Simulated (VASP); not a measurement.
# LuH4 in VASP: further runs

The runs below take LuH4 through single point, relaxation of cell and atoms, with PBE.

Program: VASP 6.6.1. These are calculated values, not measurements. Logs are shortened: lines on timing, memory, paths and dates and some standing lists are left out, and cuts for length are marked.

### Step 1. The cell of the first run

The typed cell holds 5 atoms: a = 4.127 Å, b = 4.127 Å, c = 4.127 Å, α = 109.47°, β = 109.47°, γ = 109.47°.

The cell was generated, and may not be a known phase.

### Step 2. Single point, PBE

The input, INCAR:

```
PREC = Accurate ; ENCUT = 520
EDIFF = 1E-6 ; ISMEAR = 0
SIGMA = 0.1 ; LREAL = F
LASPH = T ; NELM = 80
ALGO = Normal ; ISIF = 2
LWAVE = F ; LCHARG = F
GGA = PE ; NBANDS = 22
```

The input, KPOINTS:

```
regular mesh
0
Gamma
  6 6 6
```

The input, POSCAR:

```
LuH4
1.0
   -2.3824462865      2.3824462865      2.3824462865
    2.3824462865     -2.3824462865      2.3824462865
    2.3824462865      2.3824462865     -2.3824462865
Lu H
1 4
Direct
    0.0000000000      0.0000000000      0.0000000000
    0.4996108328      0.4996108328      0.4996108328
    0.0000000000      0.0000000000      0.5003891672
    0.0000000000      0.5003891672      0.0000000000
    0.5003891672      0.0000000000      0.0000000000
```

Potentials or basis: VASP PAW PBE potentials, release 64 (Lu, H).

The run is started by

```bash
$ cat potpaw_PBE.64/Lu/POTCAR potpaw_PBE.64/H/POTCAR > POTCAR
$ mpirun -np 1 vasp_std > vasp.out
```

OUTCAR:

```text
PREC = Accurate
   ENCUT = 520
   EDIFF = 1E-6
   ISMEAR = 0
   LREAL = F
   LASPH = T
   NELM = 80
   ISIF = 2
   GGA = PE

 ion  position               nearest neighbor table
   1  0.000  0.000  0.000-   2 2.06   3 2.06   4 2.06   5 2.06   4 2.06   3 2.06   5 2.06   2 2.06

   2  0.500  0.500  0.500-   1 2.06   1 2.06
   3  0.000  0.000  0.500-   1 2.06   1 2.06
   4  0.000  0.500  0.000-   1 2.06   1 2.06
   5  0.500  0.000  0.000-   1 2.06   1 2.06

  LATTYP: Found a body centered cubic cell.
 ALAT       =     4.7648925730

  Lattice vectors:

 A1 = (  -2.3824462865,   2.3824462865,   2.3824462865)
 A2 = (   2.3824462865,  -2.3824462865,   2.3824462865)
 A3 = (   2.3824462865,   2.3824462865,  -2.3824462865)

Analysis of symmetry for initial positions (statically):
=====================================================================
 Subroutine PRICEL returns:
 Original cell was already a primitive cell.

 Routine SETGRP: Setting up the symmetry group for a
 body centered cubic supercell.

 Subroutine GETGRP returns: Found 24 space group operations
 (whereof 24 operations were pure point group operations)
 out of a pool of 48 trial point group operations.

The static configuration has the point symmetry T_d .

Analysis of symmetry for dynamics (positions and initial velocities):
=====================================================================
 Subroutine PRICEL returns:
 Original cell was already a primitive cell.

 Routine SETGRP: Setting up the symmetry group for a
 body centered cubic supercell.

 Subroutine GETGRP returns: Found 24 space group operations
 (whereof 24 operations were pure point group operations)
 out of a pool of 48 trial point group operations.

The dynamic configuration has the point symmetry T_d .

 Subroutine INISYM returns: Found 24 space group operations
 (whereof 24 operations are pure point group operations),
 and found     1 'primitive' translations

----------------------------------------------------------------------------------------

                                     Primitive cell

  volume of cell :      54.0915

  direct lattice vectors                    reciprocal lattice vectors
    -2.382446287  2.382446287  2.382446287     0.000000000  0.209868320  0.209868320
     2.382446287 -2.382446287  2.382446287     0.209868320  0.000000000  0.209868320
     2.382446287  2.382446287 -2.382446287     0.209868320  0.209868320  0.000000000

  length of vectors
     4.126518015  4.126518015  4.126518015     0.296798625  0.296798625  0.296798625

  position of ions in fractional coordinates (direct lattice)
     0.000000000  0.000000000  0.000000000
     0.499610833  0.499610833  0.499610833
     0.000000000  0.000000000  0.500389167
     0.000000000  0.500389167  0.000000000
     0.500389167  0.000000000  0.000000000

  ion indices of the primitive-cell ions
   primitive index   ion index
                 1           1
                 2           2
                 3           3
                 4           4
                 5           5

----------------------------------------------------------------------------------------

 KPOINTS: regular mesh

Automatic generation of k-mesh.
 Grid dimensions read from file:
 generate k-points for:    6    6    6

 Generating k-lattice:

  Cartesian coordinates                     Fractional coordinates (reciprocal lattice)
     0.000000000  0.034978053  0.034978053     0.166666667  0.000000000  0.000000000
     0.034978053  0.000000000  0.034978053     0.000000000  0.166666667  0.000000000
     0.034978053  0.034978053  0.000000000     0.000000000  0.000000000  0.166666667

  Length of vectors
     0.049466437  0.049466437  0.049466437

  Shift w.r.t. Gamma in fractional coordinates (k-lattice)
     0.000000000  0.000000000  0.000000000

 Subroutine IBZKPT returns following result:
 ===========================================

 Found     16 irreducible k-points:

 Following reciprocal coordinates:
            Coordinates               Weight
  0.000000  0.000000  0.000000      1.000000
  0.166667  0.000000  0.000000     12.000000
  0.333333  0.000000  0.000000     12.000000
  0.500000  0.000000  0.000000      6.000000
  0.166667  0.166667  0.000000     24.000000
  0.333333  0.166667  0.000000     48.000000
[... 8 lines left out ...]
  0.500000  0.500000  0.333333     12.000000
  0.500000  0.500000  0.500000      1.000000
   k-points           NKPTS =     16   k-points in BZ     NKDIM =     16   number of bands    NBANDS=     22
   number of dos      NEDOS =    301   number of ions     NIONS =      5
   total plane-waves  NPLWV =  32768
   dimension x,y,z NGX =    32 NGY =   32 NGZ =   32
   dimension x,y,z NGXF=    64 NGYF=   64 NGZF=   64
   ions per type =               1   4
   NGX,Y,Z   is equivalent  to a cutoff of  12.89, 12.89, 12.89 a.u.
   NGXF,Y,Z  is equivalent  to a cutoff of  25.78, 25.78, 25.78 a.u.
 SYSTEM =  unknown system
   PREC   = accura    normal or accurate (medium, high low for compatibility)
   ISTART =      0    job   : 0-new  1-cont  2-samecut
   ICHARG =      2    charge: 1-file 2-atom 10-const
   ISPIN  =      1    spin polarized calculation?
   LNONCOLLINEAR =      F non collinear calculations
   LSORBIT =      F    spin-orbit coupling
   LASPH  =      T    aspherical Exc in radial PAW
   ENCUT  =  520.0 eV  38.22 Ry    6.18 a.u.   7.67  7.67  7.67*2*pi/ulx,y,z
   NELM   =     80;   NELMIN=  2; NELMDL= -5     # of ELM steps
   EDIFF  = 0.1E-05   stopping-criterion for ELM
   LREAL  =      F    real-space projection
   EDIFFG = 0.1E-04   stopping-criterion for IOM
   NSW    =      0    number of steps for IOM
   IBRION =     -1    ionic relax: 0-MD 1-quasi-New 2-CG
   NFREE  =      0    steps in history (QN), initial steepest desc. (CG)
   ISIF   =      2    stress and relaxation
   ISYM   =      2    0-nonsym 1-usesym 2-fastsym
   POTIM  = 0.5000    time-step for ionic-motion
   TEBEG  =    0.0;   TEEND  =   0.0 temperature during run
   PSTRESS=    0.0 pullay stress
   NELECT =      29.0000    total number of electrons
   NUPDOWN=      -1.0000    fix difference up-down
   EMIN   =  10.00;   EMAX   =-10.00  energy-range for DOS
   EFERMI =   0.00;   METHOD = LEGACY
   ISMEAR =     0;   SIGMA  =   0.10  broadening in eV -4-tet -1-fermi 0-gaus
   EFERMI_NEDOS =   21; number of points for ismear=-14 and -15
   IALGO  =     38    algorithm
   IMIX   =      4    mixing-type and parameters
     AMIX     =   0.40;   BMIX     =  1.00
     AMIX_MAG =   1.60;   BMIX_MAG =  1.00
  volume/ion in A,a.u.               =      10.82        73.01
  Fermi-wavevector in a.u.,A,eV,Ry     =   1.329937  2.513216 24.065063  1.768732
  Thomas-Fermi vector in A             =   2.459062
   LORBIT       =      0    0 simple, 1 ext, 2 COOP (PROOUT), +10 PAW based schemes
   GGA     = PE    functional components
   LHFCALC =     F    Hartree Fock is set to
   AEXX    =    0.0000 exact exchange contribution
   IVDW    =     0    specifies the selected vdW correction
   LEPSILON=     F    determine dielectric tensor
   LRPA    =     F    only Hartree local field effects (RPA)
 non-spin polarized calculation
 Gauss-broadening in eV      SIGMA  =   0.10
  energy-cutoff  :      520.00
  volume of cell :       54.09
 maximum number of plane-waves:      1484
   NGX = 15   NGY = 15   NGZ = 15

 number of electron      29.0000010 magnetization

 Free energy of the ion-electron system (eV)
  ---------------------------------------------------
  ext. energy  EPLUGINS =         0.00000000
  ---------------------------------------------------
  free energy    TOTEN  =       -17.34477277 eV

  energy without entropy =      -17.32760731  energy(sigma->0) =      -17.33619004

 E-fermi :  -1.1212     XC(G=0):  -9.0524

 val. band max:       -1.2659081674   @ k =   0.3333   0.0000   0.0000
 cond. band min:      -1.1074132595   @ k =   0.3333   0.1667   0.0000
 fundamental gap:      0.1584949079
 Fermi energy:        -1.1211580374

 k-point     1 :       0.0000    0.0000    0.0000
  band No.  band energies     occupation
      1     -55.9242      2.00000
      2     -26.5520      2.00000
      3     -26.5520      2.00000
      4     -26.5520      2.00000
      5      -7.4978      2.00000
      6      -4.7753      2.00000
[... 14 lines left out ...]
     21      10.4795      0.00000
     22      10.4795      0.00000

 k-point     2 :       0.1667    0.0000    0.0000
  band No.  band energies     occupation
      1     -55.9237      2.00000
      2     -26.5770      2.00000
      3     -26.5624      2.00000
      4     -26.5516      2.00000
      5      -7.1005      2.00000
      6      -4.8019      2.00000
[... 14 lines left out ...]
     21       9.3002      0.00000
     22       9.4288      0.00000

 k-point     3 :       0.3333    0.0000    0.0000
  band No.  band energies     occupation
      1     -55.9226      2.00000
      2     -26.6264      2.00000
      3     -26.5831      2.00000
      4     -26.5508      2.00000
      5      -6.0786      2.00000
      6      -4.8585      2.00000
[... 14 lines left out ...]
     21       9.1615      0.00000
     22      11.3317      0.00000
[... 276 lines left out ...]
 k-point    15 :       0.5000    0.5000    0.3333
  band No.  band energies     occupation
      1     -55.9206      2.00000
      2     -26.6408      2.00000
      3     -26.6265      2.00000
      4     -26.6159      2.00000
      5      -4.8974      2.00000
      6      -4.8652      2.00000
[... 14 lines left out ...]
     21       6.0451      0.00000
     22      10.4938      0.00000

 k-point    16 :       0.5000    0.5000    0.5000
  band No.  band energies     occupation
      1     -55.9201      2.00000
      2     -26.6375      2.00000
      3     -26.6375      2.00000
      4     -26.6375      2.00000
      5      -4.9056      2.00000
      6      -4.8562      2.00000
[... 14 lines left out ...]
     21       4.0558      0.00000
     22      11.1159      0.00000

------------------------ aborting loop because EDIFF is reached ----------------------------------------

  FORCE on cell =-STRESS in cart. coord.  units (eV):
  Direction    XX          YY          ZZ          XY          YZ          ZX
  --------------------------------------------------------------------------------------
  -------------------------------------------------------------------------------------
  Total        0.1478282      0.1478282      0.1478282     -0.0000000      0.0000000      0.0000000
  in kB        4.3786323      4.3786323      4.3786323     -0.0000000      0.0000000      0.0000000
  external PRESSURE =       4.3786323 kB  Pullay stress =       0.0000000 kB

 VOLUME and BASIS-vectors are now :
 -----------------------------------------------------------------------------
  energy-cutoff  :      520.00
  volume of cell :       54.09
      direct lattice vectors                 reciprocal lattice vectors
    -2.382446287  2.382446287  2.382446287     0.000000000  0.209868320  0.209868320
     2.382446287 -2.382446287  2.382446287     0.209868320  0.000000000  0.209868320
     2.382446287  2.382446287 -2.382446287     0.209868320  0.209868320  0.000000000

 POSITION                                       TOTAL-FORCE (eV/Angst)
 -----------------------------------------------------------------------------------
      0.00000      0.00000      0.00000        -0.000000     -0.000000      0.000000
      1.19030      1.19030      1.19030         0.008070      0.008070      0.008070
      1.19215      1.19215     -1.19215        -0.008070     -0.008070      0.008070
      1.19215     -1.19215      1.19215        -0.008070      0.008070     -0.008070
     -1.19215      1.19215      1.19215         0.008070     -0.008070     -0.008070
 -----------------------------------------------------------------------------------
    total drift:                               -0.000000     -0.000000     -0.000000

  FREE ENERGIE OF THE ION-ELECTRON SYSTEM (eV)
  ---------------------------------------------------
  free  energy   TOTEN  =       -17.3447727686 eV

  energy  without entropy=      -17.3276073127  energy(sigma->0) =      -17.33619004
```

Run time: 18 s. Hardware: 1 thread of Intel Xeon Platinum 8124M at 3.00GHz (Skylake/Cascade Lake), shared host; peak memory 0.18 GiB.

What came out:

| Item | Value |
| --- | --- |
| Free energy | -17.3448 eV |
| Pressure | 0.4 GPa |
| Largest force | 0.014 eV/Å |
| Band gap on the k mesh | zero (an odd number of electrons rules out a gap without spin polarisation) |

Forces on the atoms (eV/Å):
```
Lu   0.000  0.000  0.000
H    0.008  0.008  0.008
H   -0.008 -0.008  0.008
H   -0.008  0.008 -0.008
H    0.008 -0.008 -0.008
```

Caveat: spin-orbit coupling is left out, which moves the levels of the heavy elements; an odd number of electrons without spin polarisation forces a metal; a magnetic or distorted state may lie lower.

(Continued in part 2 of 2.)

The gap in the log of VASP goes by the Fermi energy; the results here count the filled bands.